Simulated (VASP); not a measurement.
A run of VASP 6.6.1:

Contents of INCAR:

```
ALGO = Normal ; EDIFF = 1E-6
ENCUT = 500 ; GGA = PE
GGA_COMPAT = False ; ISIF = 2
ISMEAR = 0 ; LASPH = True
LCHARG = False ; LREAL = False
LWAVE = False ; NBANDS = 13
NELM = 120 ; PREC = Accurate
SIGMA = 0.1
```

File KPOINTS:

```
k-points
0
Gamma
  12 12 12
```

File POSCAR:

```
Pb
1.0
    0.0000000000      2.4750200000      2.4750200000
    2.4750200000      0.0000000000      2.4750200000
    2.4750200000      2.4750200000      0.0000000000
Pb
1
Direct
    0.0000000000      0.0000000000      0.0000000000
```

Potentials or basis: VASP PAW PBE potentials, release 64 (Pb_d).

The run is started by

```console
$ cat potpaw_PBE.64/Pb_d/POTCAR > POTCAR
$ mpirun -np 1 vasp_std > vasp.out
```

Hardware: 1 thread of Intel(R) Xeon(R) Processor (Emerald Rapids), on a shared host.

**Question.** How long does it take, and how much memory?

**Answer.** Run time: 21 s on 1 thread of Intel(R) Xeon(R) Processor (Emerald Rapids), with other jobs on the host, peak memory 0.17 GiB. Counts: scf iterations 11, k points 72.
